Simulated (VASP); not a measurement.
# SiNi2 (P6_3/mmc) in VASP: single point with PBEsol

Aim: the single point of SiNi2 with PBEsol.

All numbers are computed with VASP 6.6.1; they aren't measurements. Logs are shortened: lines on timing, memory, paths and dates and some standing lists are left out, and cuts for length are marked.

### 1 The cell of the first run

The structure is hexagonal, space group P6_3/mmc (No. 194). The conventional cell has a = 3.869 Å, b = 3.869 Å, c = 4.917 Å, α = 90.00°, β = 90.00°, γ = 120.00°. Si (site symmetry -6m2) has 11 Ni at 2.23 to 2.55 Å within 3.0 Å. Ni (site symmetry -6m2) has 5 Si at 2.23 to 2.46 Å and 6 Ni at 2.55 Å within 3.0 Å. Within 3.2 Å of Ni (site symmetry -3m) lie 8 Ni at 2.46 to 2.55 Å and 6 Si at 2.55 Å.

### 2 Single point, PBEsol

File INCAR:

```
ALGO = Normal ; EDIFF = 1E-6
ENCUT = 600 ; GGA = PS
GGA_COMPAT = F ; ISIF = 2
ISMEAR = 0 ; LASPH = T
LCHARG = F ; LREAL = F
LWAVE = F ; NBANDS = 33
NELM = 120 ; PREC = Accurate
SIGMA = 0.1
```

File KPOINTS:

```
k-points
0
Gamma
  6 6 4
```

File POSCAR:

```
SiNi2
1.0
    3.8686206109     -0.0000000029      0.0000000000
   -1.9343103030      3.3503237281      0.0000000000
    0.0000000000      0.0000000000      4.9173777642
Si Ni
2 4
Direct
    0.6666666667      0.3333333333      0.2500000000
    0.3333333333      0.6666666667      0.7500000000
    0.3333333333      0.6666666667      0.2500000000
    0.6666666667      0.3333333333      0.7500000000
    0.0000000000      0.0000000000      0.5000000000
    0.0000000000      0.0000000000      0.0000000000
```

Potentials or basis: VASP PAW PBE potentials, release 64 (Si, Ni).

Started as:

```console
$ cat potpaw_PBE.64/Si/POTCAR potpaw_PBE.64/Ni/POTCAR > POTCAR
$ mpirun -np 1 vasp_std > vasp.out
```

OUTCAR:

```text
EDIFF = 1E-6
   ENCUT = 600
   GGA = PS
   ISIF = 2
   ISMEAR = 0
   LASPH = T
   LREAL = F
   NELM = 120
   PREC = Accurate

 ion  position               nearest neighbor table
   1  0.667  0.333  0.250-   3 2.23   3 2.23   3 2.23   4 2.46   4 2.46   5 2.55   6 2.55   5 2.55
                             6 2.55   5 2.55   6 2.55
   2  0.333  0.667  0.750-   4 2.23   4 2.23   4 2.23   3 2.46   3 2.46   5 2.55   6 2.55   6 2.55
                             5 2.55   6 2.55   5 2.55
   3  0.333  0.667  0.250-   1 2.23   1 2.23   1 2.23   2 2.46   2 2.46   5 2.55   6 2.55   6 2.55
                             5 2.55   6 2.55   5 2.55
   4  0.667  0.333  0.750-   2 2.23   2 2.23   2 2.23   1 2.46   1 2.46   5 2.55   6 2.55   5 2.55
                             6 2.55   5 2.55   6 2.55
   5  0.000  0.000  0.500-   6 2.46   6 2.46   3 2.55   4 2.55   1 2.55   2 2.55   1 2.55   4 2.55
                             2 2.55   3 2.55   1 2.55   4 2.55   2 2.55   3 2.55
   6  0.000  0.000  0.000-   5 2.46   5 2.46   3 2.55   4 2.55   1 2.55   2 2.55   1 2.55   4 2.55
                             2 2.55   3 2.55   1 2.55   4 2.55   2 2.55   3 2.55

  LATTYP: Found a hexagonal cell.
 ALAT       =     3.8686206109
 C/A-ratio  =     1.2710933066

  Lattice vectors:

 A1 = (   3.8686206109,  -0.0000000029,   0.0000000000)
 A2 = (  -1.9343103030,   3.3503237281,   0.0000000000)
 A3 = (   0.0000000000,   0.0000000000,   4.9173777642)

Analysis of symmetry for initial positions (statically):
=====================================================================
 Subroutine PRICEL returns:
 Original cell was already a primitive cell.

 Routine SETGRP: Setting up the symmetry group for a
 hexagonal supercell.

 Subroutine GETGRP returns: Found 24 space group operations
 (whereof 12 operations were pure point group operations)
 out of a pool of 24 trial point group operations.

The static configuration has the point symmetry D_3d.
 The point group associated with its full space group is D_6h.

Analysis of symmetry for dynamics (positions and initial velocities):
=====================================================================
 Subroutine PRICEL returns:
 Original cell was already a primitive cell.

 Routine SETGRP: Setting up the symmetry group for a
 hexagonal supercell.

 Subroutine GETGRP returns: Found 24 space group operations
 (whereof 12 operations were pure point group operations)
 out of a pool of 24 trial point group operations.

The dynamic configuration has the point symmetry D_3d.
 The point group associated with its full space group is D_6h.

 Subroutine INISYM returns: Found 24 space group operations
 (whereof 12 operations are pure point group operations),
 and found     1 'primitive' translations

----------------------------------------------------------------------------------------

                                     Primitive cell

  volume of cell :      63.7348

  direct lattice vectors                    reciprocal lattice vectors
     3.868620611 -0.000000003  0.000000000     0.258490067  0.149239309  0.000000000
    -1.934310303  3.350323728  0.000000000     0.000000000  0.298478619  0.000000000
     0.000000000  0.000000000  4.917377764     0.000000000  0.000000000  0.203360418

  length of vectors
     3.868620611  3.868620611  4.917377764     0.298478619  0.298478619  0.203360418

  position of ions in fractional coordinates (direct lattice)
     0.666666667  0.333333333  0.250000000
     0.333333333  0.666666667  0.750000000
     0.333333333  0.666666667  0.250000000
     0.666666667  0.333333333  0.750000000
     0.000000000  0.000000000  0.500000000
     0.000000000  0.000000000  0.000000000

  ion indices of the primitive-cell ions
   primitive index   ion index
                 1           1
                 2           2
                 3           3
                 4           4
                 5           5
                 6           6

----------------------------------------------------------------------------------------

 KPOINTS: k-points

Automatic generation of k-mesh.
 Grid dimensions read from file:
 generate k-points for:    6    6    4

 Generating k-lattice:

  Cartesian coordinates                     Fractional coordinates (reciprocal lattice)
     0.043081678  0.024873218  0.000000000     0.166666667  0.000000000  0.000000000
     0.000000000  0.049746437  0.000000000     0.000000000  0.166666667  0.000000000
     0.000000000  0.000000000  0.050840105     0.000000000  0.000000000  0.250000000

  Length of vectors
     0.049746437  0.049746437  0.050840105

  Shift w.r.t. Gamma in fractional coordinates (k-lattice)
     0.000000000  0.000000000  0.000000000

 Subroutine IBZKPT returns following result:
 ===========================================

 Found     21 irreducible k-points:

 Following reciprocal coordinates:
            Coordinates               Weight
  0.000000  0.000000  0.000000      1.000000
  0.166667 -0.000000  0.000000      6.000000
  0.333333  0.000000  0.000000      6.000000
  0.500000  0.000000  0.000000      3.000000
  0.166667  0.166667  0.000000      6.000000
  0.333333  0.166667  0.000000     12.000000
[... 13 lines left out ...]
  0.333333  0.166667  0.500000     12.000000
  0.333333  0.333333  0.500000      2.000000
   k-points           NKPTS =     21   k-points in BZ     NKDIM =     21   number of bands    NBANDS=     33
   number of dos      NEDOS =    301   number of ions     NIONS =      6
   total plane-waves  NPLWV =  40960
   dimension x,y,z NGX =    32 NGY =   32 NGZ =   40
   dimension x,y,z NGXF=    64 NGYF=   64 NGZF=   80
   ions per type =               2   4
   NGX,Y,Z   is equivalent  to a cutoff of  13.75, 13.75, 13.52 a.u.
   NGXF,Y,Z  is equivalent  to a cutoff of  27.50, 27.50, 27.05 a.u.
 SYSTEM =  unknown system
   PREC   = accura    normal or accurate (medium, high low for compatibility)
   ISTART =      0    job   : 0-new  1-cont  2-samecut
   ICHARG =      2    charge: 1-file 2-atom 10-const
   ISPIN  =      1    spin polarized calculation?
   LNONCOLLINEAR =      F non collinear calculations
   LSORBIT =      F    spin-orbit coupling
   LASPH  =      T    aspherical Exc in radial PAW
   ENCUT  =  600.0 eV  44.10 Ry    6.64 a.u.   7.73  7.73  9.82*2*pi/ulx,y,z
   NELM   =    120;   NELMIN=  2; NELMDL= -5     # of ELM steps
   EDIFF  = 0.1E-05   stopping-criterion for ELM
   LREAL  =      F    real-space projection
   EDIFFG = 0.1E-04   stopping-criterion for IOM
   NSW    =      0    number of steps for IOM
   IBRION =     -1    ionic relax: 0-MD 1-quasi-New 2-CG
   NFREE  =      0    steps in history (QN), initial steepest desc. (CG)
   ISIF   =      2    stress and relaxation
   ISYM   =      2    0-nonsym 1-usesym 2-fastsym
   POTIM  = 0.5000    time-step for ionic-motion
   TEBEG  =    0.0;   TEEND  =   0.0 temperature during run
   PSTRESS=    0.0 pullay stress
   NELECT =      48.0000    total number of electrons
   NUPDOWN=      -1.0000    fix difference up-down
   EMIN   =  10.00;   EMAX   =-10.00  energy-range for DOS
   EFERMI =   0.00;   METHOD = LEGACY
   ISMEAR =     0;   SIGMA  =   0.10  broadening in eV -4-tet -1-fermi 0-gaus
   EFERMI_NEDOS =   21; number of points for ismear=-14 and -15
   IALGO  =     38    algorithm
   IMIX   =      4    mixing-type and parameters
     AMIX     =   0.40;   BMIX     =  1.00
     AMIX_MAG =   1.60;   BMIX_MAG =  1.00
  volume/ion in A,a.u.               =      10.62        71.68
  Fermi-wavevector in a.u.,A,eV,Ry     =   1.489463  2.814677 30.184529  2.218500
  Thomas-Fermi vector in A             =   2.602368
   LORBIT       =      0    0 simple, 1 ext, 2 COOP (PROOUT), +10 PAW based schemes
   GGA     = PS    functional components
   LHFCALC =     F    Hartree Fock is set to
   AEXX    =    0.0000 exact exchange contribution
   IVDW    =     0    specifies the selected vdW correction
   LEPSILON=     F    determine dielectric tensor
   LRPA    =     F    only Hartree local field effects (RPA)
 non-spin polarized calculation
 Gauss-broadening in eV      SIGMA  =   0.10
  energy-cutoff  :      600.00
  volume of cell :       63.73
 maximum number of plane-waves:      2173
 NGX is ok and might be reduce to    32

 number of electron      47.9999986 magnetization

 Free energy of the ion-electron system (eV)
  ---------------------------------------------------
  ext. energy  EPLUGINS =         0.00000000
  ---------------------------------------------------
  free energy    TOTEN  =       -39.58857601 eV

  energy without entropy =      -39.57624521  energy(sigma->0) =      -39.58241061

 E-fermi :  11.3794     XC(G=0): -13.2166

 val. band max:       11.3062420079   @ k =   0.1667   0.1667   0.0000
 cond. band min:      11.4051136777   @ k =   0.3333   0.0000   0.2500
 fundamental gap:      0.0988716698
 Fermi energy:        11.3793902378

 k-point     1 :       0.0000    0.0000    0.0000
  band No.  band energies     occupation
      1      -1.3990      2.00000
      2       3.1165      2.00000
      3       4.8097      2.00000
      4       6.1957      2.00000
      5       6.1957      2.00000
      6       7.3632      2.00000
[... 25 lines left out ...]
     32      17.0852      0.00000
     33      19.7771      0.00000

 k-point     2 :       0.1667   -0.0000    0.0000
  band No.  band energies     occupation
      1      -1.0370      2.00000
      2       3.1611      2.00000
      3       5.0593      2.00000
      4       6.0821      2.00000
      5       6.3829      2.00000
      6       6.6309      2.00000
[... 25 lines left out ...]
     32      18.3092      0.00000
     33      18.8670      0.00000

 k-point     3 :       0.3333    0.0000    0.0000
  band No.  band energies     occupation
      1      -0.0046      2.00000
      2       2.9393      2.00000
      3       4.9864      2.00000
      4       5.7279      2.00000
      5       6.5076      2.00000
      6       6.9010      2.00000
[... 25 lines left out ...]
     32      18.0750      0.00000
     33      19.6161      0.00000

 k-point     4 :       0.5000    0.0000    0.0000
  band No.  band energies     occupation
      1       1.1987      2.00000
      2       1.9788      2.00000
      3       4.4490      2.00000
      4       6.3498      2.00000
      5       6.9314      2.00000
      6       7.0152      2.00000
[... 25 lines left out ...]
     32      17.8137      0.00000
     33      21.9928      0.00000

 k-point     5 :       0.1667    0.1667    0.0000
  band No.  band energies     occupation
      1      -0.3383      2.00000
      2       3.1080      2.00000
      3       5.5258      2.00000
      4       5.7522      2.00000
      5       5.8792      2.00000
      6       6.6670      2.00000
[... 496 lines left out ...]
 k-point    19 :       0.1667    0.1667    0.5000
  band No.  band energies     occupation
      1       1.0452      2.00000
      2       1.0452      2.00000
      3       5.3950      2.00000
      4       5.3950      2.00000
      5       6.7520      2.00000
      6       6.7520      2.00000
[... 25 lines left out ...]
     32      17.2950      0.00000
     33      19.3897      0.00000

 k-point    20 :       0.3333    0.1667    0.5000
  band No.  band energies     occupation
      1       2.0500      2.00000
      2       2.0500      2.00000
      3       4.4711      2.00000
      4       4.4711      2.00000
      5       6.3699      2.00000
      6       6.3699      2.00000
[... 25 lines left out ...]
     32      18.2745      0.00000
     33      20.1466      0.00000

 k-point    21 :       0.3333    0.3333    0.5000
  band No.  band energies     occupation
      1       2.5165      2.00000
      2       2.5165      2.00000
      3       4.5989      2.00000
      4       4.5989      2.00000
      5       5.4202      2.00000
      6       5.4202      2.00000
[... 25 lines left out ...]
     32      19.3898      0.00000
     33      20.0993      0.00000

------------------------ aborting loop because EDIFF is reached ----------------------------------------

  FORCE on cell =-STRESS in cart. coord.  units (eV):
  Direction    XX          YY          ZZ          XY          YZ          ZX
  --------------------------------------------------------------------------------------
  -------------------------------------------------------------------------------------
  Total       -0.0188603     -0.0188603     -0.0501746      0.0000000      0.0000000     -0.0000000
  in kB       -0.4741129     -0.4741129     -1.2612978      0.0000000      0.0000000     -0.0000000
  external PRESSURE =      -0.7365078 kB  Pullay stress =       0.0000000 kB

 VOLUME and BASIS-vectors are now :
 -----------------------------------------------------------------------------
  energy-cutoff  :      600.00
  volume of cell :       63.73
      direct lattice vectors                 reciprocal lattice vectors
     3.868620611 -0.000000003  0.000000000     0.258490067  0.149239309  0.000000000
    -1.934310303  3.350323728  0.000000000     0.000000000  0.298478619  0.000000000
     0.000000000  0.000000000  4.917377764     0.000000000  0.000000000  0.203360418

 POSITION                                       TOTAL-FORCE (eV/Angst)
 -----------------------------------------------------------------------------------
      1.93431      1.11677      1.22934         0.000000     -0.000000      0.000000
      0.00000      2.23355      3.68803        -0.000000      0.000000      0.000000
      0.00000      2.23355      1.22934         0.000000     -0.000000      0.000000
      1.93431      1.11677      3.68803        -0.000000      0.000000      0.000000
      0.00000      0.00000      2.45869        -0.000000      0.000000      0.000000
      0.00000      0.00000      0.00000        -0.000000      0.000000      0.000000
 -----------------------------------------------------------------------------------
    total drift:                               -0.000000      0.000000      0.000000

  FREE ENERGIE OF THE ION-ELECTRON SYSTEM (eV)
  ---------------------------------------------------
  free  energy   TOTEN  =       -39.5885760115 eV

  energy  without entropy=      -39.5762452116  energy(sigma->0) =      -39.58241061
```

It took 54 s on 1 thread of Intel Xeon 8481C, shared host; peak memory 0.21 GiB.

What came out:

```yaml
Free_energy: -39.5886 eV
Pressure: -0.1 GPa
Band_gap_on_the_k_mesh: zero (bands 24 and 25 overlap by 3.36 eV)
```

Caveat: the PAW data sets were made with another functional, which shifts forces and pressure a little. Spin polarisation is off, so any magnetic state and its effect on volume and gap are missing.

The gap in the log of VASP goes by the Fermi energy; the results here count the filled bands.